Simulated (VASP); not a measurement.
# AlP (F-43m) in VASP: single point with LDA

Aim: the single point of AlP with LDA.

Everything below comes from runs of VASP 6.6.1. Logs are shortened: lines on timing, memory, paths and dates and some standing lists are left out, and cuts for length are marked.

## 1. The cell of the first run

The structure is cubic, space group F-43m (No. 216). Conventional cell: a = 5.434 Å, b = 5.434 Å, c = 5.434 Å, α = 90.00°, β = 90.00°, γ = 90.00°. Al (site symmetry -43m) has 4 P at 2.35 Å within 3.1 Å. Within 3.1 Å of P (site symmetry -43m) lie 4 Al at 2.35 Å.

## 2. Single point, LDA

INCAR

```
SYSTEM = AlP
ALGO = Normal
EDIFF = 1E-6
ENCUT = 500
GGA = CA
GGA_COMPAT = .False.
ISIF = 2
ISMEAR = 0
LASPH = .True.
LCHARG = .False.
LREAL = .False.
LWAVE = .False.
NBANDS = 21
NELM = 120
PREC = Accurate
SIGMA = 0.05
```

KPOINTS

```
k-points
0
Gamma
  8 8 3
  0 0 0
```

POSCAR

```
AlP
1.0
    2.7169489929     -2.7169489929      0.0000000000
    2.7169489929      0.0000000000     -2.7169489929
    5.4338979858      5.4338979858      5.4338979858
Al P
3 3
Direct
    1.0000000000      0.0000000000      0.0000000000
    0.3333333333      0.3333333333      0.6666666667
    0.6666666667      0.6666666667      0.3333333333
    0.6666666667      0.6666666667      0.0833333333
    1.0000000000      1.0000000000      0.7500000000
    0.3333333333      0.3333333333      0.4166666667
```

Potentials or basis: VASP PAW LDA potentials, release 64 (Al, P).

Run with:

```sh
$ cat potpaw_LDA.64/Al/POTCAR potpaw_LDA.64/P/POTCAR > POTCAR
$ mpirun -np 1 vasp_std > vasp.out
```

OUTCAR:

```text
SYSTEM = AlP
   EDIFF = 1E-6
   ENCUT = 500
   GGA = CA
   ISIF = 2
   ISMEAR = 0
   LASPH = .True.
   LREAL = .False.
   NELM = 120
   PREC = Accurate

 ion  position               nearest neighbor table
   1  0.000  0.000  0.000-   4 2.35   4 2.35   4 2.35   5 2.35
   2  0.333  0.333  0.667-   5 2.35   5 2.35   5 2.35   6 2.35
   3  0.667  0.667  0.333-   6 2.35   6 2.35   4 2.35   6 2.35
   4  0.667  0.667  0.083-   1 2.35   3 2.35   1 2.35   1 2.35
   5  0.000  0.000  0.750-   2 2.35   1 2.35   2 2.35   2 2.35
   6  0.333  0.333  0.417-   2 2.35   3 2.35   3 2.35   3 2.35

  LATTYP: Found a hexagonal cell.
 ALAT       =     3.8423461140
 C/A-ratio  =     2.4494897428

  Lattice vectors:

 A1 = (  -2.7169489929,   0.0000000000,   2.7169489929)
 A2 = (   2.7169489929,  -2.7169489929,   0.0000000000)
 A3 = (   5.4338979858,   5.4338979858,   5.4338979858)

Analysis of symmetry for initial positions (statically):
=====================================================================
 Subroutine PRICEL returns following result:

  LATTYP: Found a face centered cubic cell.
 ALAT       =     5.4338979855

  Lattice vectors:

 A1 = (  -2.7169489929,  -2.7169489926,   0.0000000003)
 A2 = (  -0.0000000000,  -2.7169489921,   2.7169489937)
 A3 = (  -2.7169489929,   0.0000000000,   2.7169489929)

   3 primitive cells build up your supercell.

 Routine SETGRP: Setting up the symmetry group for a
 hexagonal supercell.

 Subroutine GETGRP returns: Found  6 space group operations
 (whereof  6 operations were pure point group operations)
 out of a pool of 24 trial point group operations.

The static configuration has the point symmetry C_3v.

Analysis of symmetry for dynamics (positions and initial velocities):
=====================================================================
 Subroutine PRICEL returns following result:

  LATTYP: Found a face centered cubic cell.
 ALAT       =     5.4338979855

  Lattice vectors:

 A1 = (  -2.7169489929,  -2.7169489926,   0.0000000003)
 A2 = (  -0.0000000000,  -2.7169489921,   2.7169489937)
 A3 = (  -2.7169489929,   0.0000000000,   2.7169489929)

   3 primitive cells build up your supercell.

 Routine SETGRP: Setting up the symmetry group for a
 hexagonal supercell.

 Subroutine GETGRP returns: Found  6 space group operations
 (whereof  6 operations were pure point group operations)
 out of a pool of 24 trial point group operations.

The dynamic configuration has the point symmetry C_3v.

 Subroutine INISYM returns: Found  6 space group operations
 (whereof  6 operations are pure point group operations),
 and found     3 'primitive' translations

----------------------------------------------------------------------------------------

                                     Primitive cell

  volume of cell :      40.1120

  direct lattice vectors                    reciprocal lattice vectors
    -2.716948993 -2.716948993  0.000000000    -0.184029955 -0.184029955 -0.184029955
    -0.000000000 -2.716948992  2.716948994     0.184029955 -0.184029955  0.184029955
    -2.716948993  0.000000000  2.716948993    -0.184029955  0.184029955  0.184029955

  length of vectors
     3.842346114  3.842346114  3.842346114     0.318749232  0.318749232  0.318749232

  position of ions in fractional coordinates (direct lattice)
     0.000000000  0.000000000  0.000000000
     0.750000000  0.750000000  0.750000000

  ion indices of the primitive-cell ions
   primitive index   ion index
                 1           1
                 2           5

----------------------------------------------------------------------------------------

 KPOINTS: k-points

Automatic generation of k-mesh.
 Grid dimensions read from file:
 generate k-points for:    8    8    3

 Generating k-lattice:

  Cartesian coordinates                     Fractional coordinates (reciprocal lattice)
     0.015335830 -0.030671659  0.015335830     0.125000000  0.000000000  0.000000000
     0.015335830  0.015335830 -0.030671659     0.000000000  0.125000000  0.000000000
     0.020447773  0.020447773  0.020447773     0.000000000  0.000000000  0.333333333

  Length of vectors
     0.037564957  0.037564957  0.035416581

  Shift w.r.t. Gamma in fractional coordinates (k-lattice)
     0.000000000  0.000000000  0.000000000

 Subroutine IBZKPT returns following result:
 ===========================================

 Found     25 irreducible k-points:

 Following reciprocal coordinates:
            Coordinates               Weight
  0.000000  0.000000  0.000000      1.000000
  0.125000  0.000000  0.000000      6.000000
  0.250000  0.000000  0.000000      6.000000
  0.375000  0.000000  0.000000      6.000000
  0.500000  0.000000  0.000000      3.000000
  0.250000  0.125000  0.000000      6.000000
[... 16 lines left out ...]
  0.375000  0.500000  0.333333     12.000000
  0.500000  0.250000  0.333333     12.000000
   k-points           NKPTS =     25   k-points in BZ     NKDIM =     25   number of bands    NBANDS=     21
   number of dos      NEDOS =    301   number of ions     NIONS =      6
   total plane-waves  NPLWV =  54880
   dimension x,y,z NGX =    28 NGY =   28 NGZ =   70
   dimension x,y,z NGXF=    56 NGYF=   56 NGZF=  140
   ions per type =               3   3
   NGX,Y,Z   is equivalent  to a cutoff of  12.11, 12.11, 12.36 a.u.
   NGXF,Y,Z  is equivalent  to a cutoff of  24.23, 24.23, 24.73 a.u.
 SYSTEM =  AlP
   PREC   = accura    normal or accurate (medium, high low for compatibility)
   ISTART =      0    job   : 0-new  1-cont  2-samecut
   ICHARG =      2    charge: 1-file 2-atom 10-const
   ISPIN  =      1    spin polarized calculation?
   LNONCOLLINEAR =      F non collinear calculations
   LSORBIT =      F    spin-orbit coupling
   LASPH  =      T    aspherical Exc in radial PAW
   ENCUT  =  500.0 eV  36.75 Ry    6.06 a.u.   7.01  7.01 17.16*2*pi/ulx,y,z
   NELM   =    120;   NELMIN=  2; NELMDL= -5     # of ELM steps
   EDIFF  = 0.1E-05   stopping-criterion for ELM
   LREAL  =      F    real-space projection
   EDIFFG = 0.1E-04   stopping-criterion for IOM
   NSW    =      0    number of steps for IOM
   IBRION =     -1    ionic relax: 0-MD 1-quasi-New 2-CG
   NFREE  =      0    steps in history (QN), initial steepest desc. (CG)
   ISIF   =      2    stress and relaxation
   ISYM   =      2    0-nonsym 1-usesym 2-fastsym
   POTIM  = 0.5000    time-step for ionic-motion
   TEBEG  =    0.0;   TEEND  =   0.0 temperature during run
   PSTRESS=    0.0 pullay stress
   NELECT =      24.0000    total number of electrons
   NUPDOWN=      -1.0000    fix difference up-down
   EMIN   =  10.00;   EMAX   =-10.00  energy-range for DOS
   EFERMI =   0.00;   METHOD = LEGACY
   ISMEAR =     0;   SIGMA  =   0.05  broadening in eV -4-tet -1-fermi 0-gaus
   EFERMI_NEDOS =   21; number of points for ismear=-14 and -15
   IALGO  =     38    algorithm
   IMIX   =      4    mixing-type and parameters
     AMIX     =   0.40;   BMIX     =  1.00
     AMIX_MAG =   1.60;   BMIX_MAG =  1.00
  volume/ion in A,a.u.               =      20.06       135.34
  Fermi-wavevector in a.u.,A,eV,Ry     =   0.956489  1.807502 12.447580  0.914871
  Thomas-Fermi vector in A             =   2.085422
   LORBIT       =      0    0 simple, 1 ext, 2 COOP (PROOUT), +10 PAW based schemes
   GGA     = CA    functional components
   LHFCALC =     F    Hartree Fock is set to
   AEXX    =    0.0000 exact exchange contribution
   IVDW    =     0    specifies the selected vdW correction
   LEPSILON=     F    determine dielectric tensor
   LRPA    =     F    only Hartree local field effects (RPA)
 non-spin polarized calculation
 Gauss-broadening in eV      SIGMA  =   0.05
  energy-cutoff  :      500.00
  volume of cell :      120.34
 maximum number of plane-waves:      3075
   NGX = 13   NGY = 13   NGZ = 35

 number of electron      24.0000000 magnetization

 Free energy of the ion-electron system (eV)
  ---------------------------------------------------
  ext. energy  EPLUGINS =         0.00000000
  ---------------------------------------------------
  free energy    TOTEN  =       -34.23843596 eV

  energy without entropy =      -34.23843596  energy(sigma->0) =      -34.23843596

 E-fermi :   4.8140     XC(G=0):  -9.5036

 val. band max:        4.5830906826   @ k =   0.0000   0.0000   0.0000
 cond. band min:       5.9973289881   @ k =   0.5000   0.0000   0.0000
 fundamental gap:      1.4142383055
 Fermi energy:         4.8139782569

 k-point     1 :       0.0000    0.0000    0.0000
  band No.  band energies     occupation
      1      -7.0052      2.00000
      2      -5.8836      2.00000
      3      -5.8836      2.00000
      4       0.1620      2.00000
      5       0.1620      2.00000
      6       3.9576      2.00000
[... 13 lines left out ...]
     20       9.5561      0.00000
     21       9.5561      0.00000

 k-point     2 :       0.1250    0.0000    0.0000
  band No.  band energies     occupation
      1      -6.8482      2.00000
      2      -5.7502      2.00000
      3      -5.7461      2.00000
      4       0.2262      2.00000
      5       0.2350      2.00000
      6       2.8633      2.00000
[... 13 lines left out ...]
     20       9.6163      0.00000
     21       9.8284      0.00000

 k-point     3 :       0.2500    0.0000    0.0000
  band No.  band energies     occupation
      1      -6.3987      2.00000
      2      -5.4026      2.00000
      3      -5.3613      2.00000
      4       0.1689      2.00000
      5       0.1809      2.00000
      6       1.6720      2.00000
[... 13 lines left out ...]
     20      10.6188      0.00000
     21      10.7342      0.00000
[... 457 lines left out ...]
 k-point    23 :       0.3750    0.5000    0.3333
  band No.  band energies     occupation
      1      -5.1795      2.00000
      2      -5.1794      2.00000
      3      -4.5635      2.00000
      4      -0.8458      2.00000
      5      -0.6039      2.00000
      6       0.0098      2.00000
[... 13 lines left out ...]
     20      10.4482      0.00000
     21      12.5988      0.00000

 k-point    24 :       0.5000    0.2500    0.3333
  band No.  band energies     occupation
      1      -5.3142      2.00000
      2      -5.0767      2.00000
      3      -4.5639      2.00000
      4      -0.4223      2.00000
      5      -0.3599      2.00000
      6      -0.0648      2.00000
[... 13 lines left out ...]
     20      10.8059      0.00000
     21      11.0604      0.00000

 [... further k-points ...]

------------------------ aborting loop because EDIFF is reached ----------------------------------------

  FORCE on cell =-STRESS in cart. coord.  units (eV):
  Direction    XX          YY          ZZ          XY          YZ          ZX
  --------------------------------------------------------------------------------------
  -------------------------------------------------------------------------------------
  Total        0.0345188      0.0345188      0.0345188     -0.0044262     -0.0044262     -0.0044262
  in kB        0.4595903      0.4595903      0.4595903     -0.0589319     -0.0589319     -0.0589319
  external PRESSURE =       0.4595903 kB  Pullay stress =       0.0000000 kB

 VOLUME and BASIS-vectors are now :
 -----------------------------------------------------------------------------
  energy-cutoff  :      500.00
  volume of cell :      120.34
      direct lattice vectors                 reciprocal lattice vectors
     2.716948993 -2.716948993  0.000000000     0.122686636 -0.245373273  0.122686636
     2.716948993  0.000000000 -2.716948993     0.122686636  0.122686636 -0.245373273
     5.433897986  5.433897986  5.433897986     0.061343318  0.061343318  0.061343318

 POSITION                                       TOTAL-FORCE (eV/Angst)
 -----------------------------------------------------------------------------------
      0.00000      0.00000      0.00000         0.000118      0.000118      0.000118
      5.43390      2.71695      2.71695         0.000118      0.000118      0.000118
      5.43390     -0.00000     -0.00000         0.000118      0.000118      0.000118
      4.07542     -1.35847     -1.35847        -0.000118     -0.000118     -0.000118
      4.07542      4.07542      4.07542        -0.000118     -0.000118     -0.000118
      4.07542      1.35847      1.35847        -0.000118     -0.000118     -0.000118
 -----------------------------------------------------------------------------------
    total drift:                                0.000008      0.000008      0.000008

  FREE ENERGIE OF THE ION-ELECTRON SYSTEM (eV)
  ---------------------------------------------------
  free  energy   TOTEN  =       -34.2384359642 eV

  energy  without entropy=      -34.2384359642  energy(sigma->0) =      -34.23843596
```

Wall time 52 s (1 thread of Intel Xeon 8259CL, shared host); peak memory 0.21 GiB.

What came out:

```
Free energy            : -34.2384 eV
Pressure               : 0.0 GPa
Band gap on the k mesh : 1.41 eV
```

A k mesh can miss the band edges.
